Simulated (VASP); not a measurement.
# AlFe (P1) in VASP: single point with BLYP

Aim: the single point of AlFe with BLYP.

Program: VASP 6.6.1. These are calculated values, not measurements. Logs are shortened: lines on timing, memory, paths and dates and some standing lists are left out, and cuts for length are marked.

**1. The cell of the first run**

The typed cell holds 8 atoms: a = 6.688 Å, b = 5.783 Å, c = 2.956 Å, α = 91.79°, β = 90.22°, γ = 65.81°.

**2. Single point, BLYP**

Input file POSCAR:

```
AlFe
1.0
    6.0651420000      2.8175330000     -0.0144610000
   -0.0732020000      5.7814700000     -0.0913710000
    0.0156120000     -0.0456860000      2.9554600000
Fe Al
4 4
Direct
    0.2500460000      0.1273430000      0.5037360000
    0.2445090000      0.6317470000      0.4924140000
    0.7547950000      0.3630330000      0.5106040000
    0.7251140000      0.8936320000      0.5060830000
    0.0019910000      0.9909530000      0.0012380000
    0.0047040000      0.5104790000      0.0123060000
    0.5064190000      0.2297150000      0.0301150000
    0.4967600000      0.7451680000      0.0038740000
```

Input file INCAR.step1:

```
SYSTEM = AlFe
AGGAC = 1.0 ; AGGAX = 1.0
ALDAC = 0.0 ; ALDAX = 1.0
ALGO = Normal ; EDIFF = 1E-6
ENCUT = 520 ; GGA = B5
ISIF = 2 ; ISMEAR = -1
LASPH = .TRUE. ; LCHARG = .TRUE.
LMAXMIX = 4 ; LREAL = .FALSE.
LWAVE = .FALSE. ; NBANDS = 32
NELM = 100 ; PREC = Accurate
SIGMA = 0.1
```

Input file KPOINTS.step1:

```
Automatic mesh
0
Gamma
  3 4 6
  0.5 0.5 0.5
```

Input file INCAR.step2:

```
SYSTEM = AlFe
AGGAC = 1.0 ; AGGAX = 1.0
ALDAC = 0.0 ; ALDAX = 1.0
ALGO = Normal ; EDIFF = 1E-6
ENCUT = 520 ; GGA = B5
ICHARG = 11 ; ISIF = 2
ISMEAR = -5 ; LASPH = .TRUE.
LCHARG = .FALSE. ; LMAXMIX = 4
LORBIT = 10 ; LREAL = .FALSE.
LWAVE = .FALSE. ; NBANDS = 32
NEDOS = 1001 ; NELM = 100
PREC = Accurate ; SIGMA = 0.1
```

Input file KPOINTS.step2:

```
k-points
0
G
  5 6 9
  0 0 0
```

Potentials or basis: VASP PAW PBE potentials, release 64 (Fe, Al).

Run with:

```bash
> cat potpaw_PBE.64/Fe/POTCAR potpaw_PBE.64/Al/POTCAR > POTCAR
> cp INCAR.step1 INCAR
> cp KPOINTS.step1 KPOINTS
> mpirun -np 1 vasp_std > vasp.out
> cp INCAR.step2 INCAR
> cp KPOINTS.step2 KPOINTS
> mpirun -np 1 vasp_std > vasp.out
```

OUTCAR:

```text
SYSTEM = AlFe
   EDIFF = 1E-6
   ENCUT = 520
   GGA = B5
   ICHARG = 11
   ISIF = 2
   ISMEAR = -5
   LASPH = .TRUE.
   LORBIT = 10
   LREAL = .FALSE.
   NELM = 100
   PREC = Accurate

 ion  position               nearest neighbor table
   1  0.250  0.127  0.504-   7 2.48   7 2.54   5 2.56   8 2.57   6 2.59   5 2.59   6 2.63   8 2.64
                             2 2.88   4 2.90   2 2.90   3 3.02
   2  0.245  0.632  0.492-   6 2.43   5 2.50   8 2.52   8 2.53   6 2.54   5 2.54   7 2.61   7 2.81
                             1 2.88   1 2.90   3 3.12
   3  0.755  0.363  0.511-   7 2.52   5 2.56   8 2.58   5 2.59   6 2.61   7 2.62   6 2.64   8 2.68
                             4 2.80   4 2.99   1 3.02   2 3.12
   4  0.725  0.894  0.506-   7 2.39   7 2.41   8 2.50   8 2.53   5 2.58   5 2.63   6 2.64   6 2.73
                             3 2.80   1 2.90   3 2.99
   5  0.002  0.991  0.001-   2 2.50   2 2.54   3 2.56   1 2.56   4 2.58   1 2.59   3 2.59   4 2.63
                             6 2.77   6 3.01   8 3.02   7 3.02
   6  0.005  0.510  0.012-   2 2.43   2 2.54   1 2.59   3 2.61   1 2.63   3 2.64   4 2.64   4 2.73
                             5 2.77   5 3.01   7 3.07   8 3.10
   7  0.506  0.230  0.030-   4 2.39   4 2.41   1 2.48   3 2.52   1 2.54   2 2.61   3 2.62   2 2.81
                             8 2.83   8 2.96   5 3.02   6 3.07
   8  0.497  0.745  0.004-   4 2.50   2 2.52   2 2.53   4 2.53   1 2.57   3 2.58   1 2.64   3 2.68
                             7 2.83   7 2.96   5 3.02   6 3.10

  LATTYP: Found a triclinic cell.
 ALAT       =     5.7826553203
 B/A-ratio  =     1.1565014002
 C/A-ratio  =     0.5111586556
 COS(alpha) =     0.0038836921
 COS(beta)  =     0.0313185641
 COS(gamma) =     0.4097712074

  Lattice vectors:

 A1 = (  -0.0732020000,   5.7814700000,  -0.0913710000)
 A2 = (   6.0651420000,   2.8175330000,  -0.0144610000)
 A3 = (  -0.0156120000,   0.0456860000,  -2.9554600000)

Analysis of symmetry for initial positions (statically):
=====================================================================
 Subroutine PRICEL returns:
 Original cell was already a primitive cell.

 Routine SETGRP: Setting up the symmetry group for a
 triclinic supercell.

 Subroutine GETGRP returns: Found  1 space group operations
 (whereof  1 operations were pure point group operations)
 out of a pool of  2 trial point group operations.

The static configuration has the point symmetry C_1 .

Analysis of symmetry for dynamics (positions and initial velocities):
=====================================================================
 Subroutine PRICEL returns:
 Original cell was already a primitive cell.

 Routine SETGRP: Setting up the symmetry group for a
 triclinic supercell.

 Subroutine GETGRP returns: Found  1 space group operations
 (whereof  1 operations were pure point group operations)
 out of a pool of  2 trial point group operations.

The dynamic configuration has the point symmetry C_1 .

 Subroutine INISYM returns: Found  1 space group operations
 (whereof  1 operations are pure point group operations),
 and found     1 'primitive' translations

----------------------------------------------------------------------------------------

                                     Primitive cell

  volume of cell :     104.2160

  direct lattice vectors                    reciprocal lattice vectors
     6.065142000  2.817533000 -0.014461000     0.163916606  0.002062247 -0.000833999
    -0.073202000  5.781470000 -0.091371000    -0.079896056  0.172003479  0.003080904
     0.015612000 -0.045686000  2.955460000    -0.001668026  0.005327750  0.338447973

  length of vectors
     6.687648975  5.782655320  2.955854319     0.163931699  0.189678856  0.338494014

  position of ions in fractional coordinates (direct lattice)
     0.250046000  0.127343000  0.503736000
     0.244509000  0.631747000  0.492414000
     0.754795000  0.363033000  0.510604000
     0.725114000  0.893632000  0.506083000
     0.001991000  0.990953000  0.001238000
     0.004704000  0.510479000  0.012306000
     0.506419000  0.229715000  0.030115000
     0.496760000  0.745168000  0.003874000

[... 23 lines left out ...]
    -0.013316009  0.028667247  0.000513484     0.000000000  0.166666667  0.000000000
    -0.000185336  0.000591972  0.037605330     0.000000000  0.000000000  0.111111111

  Length of vectors
     0.032786340  0.031613143  0.037610446

  Shift w.r.t. Gamma in fractional coordinates (k-lattice)
     0.000000000  0.000000000  0.000000000

 TETIRR: Found    808 inequivalent tetrahedra from     1620

 Subroutine IBZKPT returns following result:
 ===========================================

 Found    136 irreducible k-points:

 Following reciprocal coordinates:
            Coordinates               Weight
  0.000000  0.000000  0.000000      1.000000
  0.200000 -0.000000  0.000000      2.000000
  0.400000 -0.000000 -0.000000      2.000000
 -0.000000  0.166667  0.000000      2.000000
  0.200000  0.166667 -0.000000      2.000000
  0.400000  0.166667  0.000000      2.000000
[... 16 lines left out ...]
  0.200000  0.166667  0.111111      2.000000
  0.400000  0.166667  0.111111      2.000000
 [... further k-points ...]
   k-points           NKPTS =    136   k-points in BZ     NKDIM =    136   number of bands    NBANDS=     32
   number of dos      NEDOS =   1001   number of ions     NIONS =      8
   total plane-waves  NPLWV =  57600
   dimension x,y,z NGX =    50 NGY =   48 NGZ =   24
   dimension x,y,z NGXF=   100 NGYF=   96 NGZF=   48
   ions per type =               4   4
   NGX,Y,Z   is equivalent  to a cutoff of  12.43, 13.80, 13.50 a.u.
   NGXF,Y,Z  is equivalent  to a cutoff of  24.86, 27.60, 27.00 a.u.
 SYSTEM =  AlFe
   PREC   = accura    normal or accurate (medium, high low for compatibility)
   ISTART =      0    job   : 0-new  1-cont  2-samecut
   ICHARG =     11    charge: 1-file 2-atom 10-const
   ISPIN  =      1    spin polarized calculation?
   LNONCOLLINEAR =      F non collinear calculations
   LSORBIT =      F    spin-orbit coupling
   LASPH  =      T    aspherical Exc in radial PAW
   ENCUT  =  520.0 eV  38.22 Ry    6.18 a.u.  12.43 10.75  5.50*2*pi/ulx,y,z
   NELM   =    100;   NELMIN=  2; NELMDL=  0     # of ELM steps
   EDIFF  = 0.1E-05   stopping-criterion for ELM
   LREAL  =      F    real-space projection
   EDIFFG = 0.1E-04   stopping-criterion for IOM
   NSW    =      0    number of steps for IOM
   IBRION =     -1    ionic relax: 0-MD 1-quasi-New 2-CG
   NFREE  =      0    steps in history (QN), initial steepest desc. (CG)
   ISIF   =      2    stress and relaxation
   ISYM   =      2    0-nonsym 1-usesym 2-fastsym
   POTIM  = 0.5000    time-step for ionic-motion
   TEBEG  =    0.0;   TEEND  =   0.0 temperature during run
   PSTRESS=    0.0 pullay stress
   NELECT =      44.0000    total number of electrons
   NUPDOWN=      -1.0000    fix difference up-down
   EMIN   =  10.00;   EMAX   =-10.00  energy-range for DOS
   EFERMI =   0.00;   METHOD = LEGACY
   ISMEAR =    -5;   SIGMA  =   0.10  broadening in eV -4-tet -1-fermi 0-gaus
   EFERMI_NEDOS =   21; number of points for ismear=-14 and -15
   IALGO  =     38    algorithm
   IMIX   =      4    mixing-type and parameters
     AMIX     =   0.40;   BMIX     =  1.00
     AMIX_MAG =   1.60;   BMIX_MAG =  1.00
  volume/ion in A,a.u.               =      13.03        87.91
  Fermi-wavevector in a.u.,A,eV,Ry     =   1.228139  2.320847 20.522023  1.508326
  Thomas-Fermi vector in A             =   2.363076
   LORBIT       =     10    0 simple, 1 ext, 2 COOP (PROOUT), +10 PAW based schemes
   GGA     = B5    functional components
   LHFCALC =     F    Hartree Fock is set to
   AEXX    =    0.0000 exact exchange contribution
   IVDW    =     0    specifies the selected vdW correction
   LEPSILON=     F    determine dielectric tensor
   LRPA    =     F    only Hartree local field effects (RPA)
 non-spin polarized calculation
 Fermi weights with tetrahedron method with Bloechl corrections
  energy-cutoff  :      520.00
  volume of cell :      104.22
 maximum number of plane-waves:      2835
 NGX is ok and might be reduce to    50

 number of electron      44.0000002 magnetization

 Free energy of the ion-electron system (eV)
  ---------------------------------------------------
  ext. energy  EPLUGINS =         0.00000000
  ---------------------------------------------------
  free energy    TOTEN  =       -41.51104508 eV

  energy without entropy =      -41.51104508  energy(sigma->0) =      -41.51104508

 E-fermi :   7.4506     XC(G=0): -11.1511

 val. band max:        7.4995857246   @ k =  -0.2000  -0.1667   0.4444
 cond. band min:       7.4183869884   @ k =   0.4000   0.3333   0.3333
 fundamental gap:     -0.0811987363
 Fermi energy:         7.4506457393

 k-point     1 :       0.0000    0.0000    0.0000
  band No.  band energies     occupation
      1      -2.2502      2.00000
      2       1.2736      2.00000
      3       1.9475      2.00000
      4       2.3874      2.00000
      5       2.4253      2.00000
      6       3.1070      2.00000
[... 829 lines left out ...]
     31      12.6457      0.00000
     32      13.7638      0.00000

 [... further k-points ...]

------------------------ aborting loop because EDIFF is reached ----------------------------------------

  FORCE on cell =-STRESS in cart. coord.  units (eV):
  Direction    XX          YY          ZZ          XY          YZ          ZX
  --------------------------------------------------------------------------------------
  -------------------------------------------------------------------------------------
  Total       -8.6499853     -4.7076468     -7.1498467      1.1077046      1.5326022     -0.2277266
  in kB     -132.9816304    -72.3735974   -109.9190616     17.0294346     23.5616509     -3.5009837
  external PRESSURE =    -105.0914298 kB  Pullay stress =       0.0000000 kB

 VOLUME and BASIS-vectors are now :
 -----------------------------------------------------------------------------
  energy-cutoff  :      520.00
  volume of cell :      104.22
      direct lattice vectors                 reciprocal lattice vectors
     6.065142000  2.817533000 -0.014461000     0.163916606  0.002062247 -0.000833999
    -0.073202000  5.781470000 -0.091371000    -0.079896056  0.172003479  0.003080904
     0.015612000 -0.045686000  2.955460000    -0.001668026  0.005327750  0.338447973

 POSITION                                       TOTAL-FORCE (eV/Angst)
 -----------------------------------------------------------------------------------
      1.51511      1.41773      1.47352        -0.278463     -0.146508      0.123894
      1.44442      4.31884      1.39405         0.321067     -0.196479      0.263527
      4.55934      4.20220      1.46498         0.022622      0.337985      0.028622
      4.34040      7.18642      1.40357         1.073587     -0.580863      0.081335
     -0.06044      5.73472     -0.08691        -0.103717      0.352690      0.044260
     -0.00865      2.96401     -0.01034        -0.417795     -0.551290     -0.169297
      3.05516      2.75357      0.06069        -0.652163      0.980729     -0.346837
      2.95843      5.70763     -0.06382         0.034863     -0.196264     -0.025503
 -----------------------------------------------------------------------------------
    total drift:                               -0.005876      0.002394     -0.002379

  FREE ENERGIE OF THE ION-ELECTRON SYSTEM (eV)
  ---------------------------------------------------
  free  energy   TOTEN  =       -41.5110450817 eV

  energy  without entropy=      -41.5110450817  energy(sigma->0) =      -41.51104508

 total charge

# of ion       s       p       d       tot
------------------------------------------
    1        0.401   0.423   6.477   7.301
    2        0.407   0.427   6.519   7.353
    3        0.394   0.404   6.451   7.250
    4        0.413   0.440   6.495   7.347
    5        0.391   0.399   0.000   0.789
    6        0.391   0.389   0.000   0.780
    7        0.399   0.410   0.000   0.808
    8        0.392   0.397   0.000   0.789
--------------------------------------------------
tot          3.187   3.289  25.942  32.417
```

Run time: 4.2 min. Hardware: 1 thread of Intel Xeon 6975P-C (Granite Rapids), shared host; peak memory 0.47 GiB.

Results:

```
Valence electrons inside the program's atomic spheres : Fe 7.30, 7.35, 7.25 (each value once); Al 0.79, 0.78, 0.81 (each value once)
```

Caveat: the PAW data sets were made with another functional, which shifts forces and pressure a little; the run has no spin polarisation; tetrahedron occupations give inexact forces and stress in metals. Spin polarisation is off, so any magnetic state and its effect on volume and gap are missing.
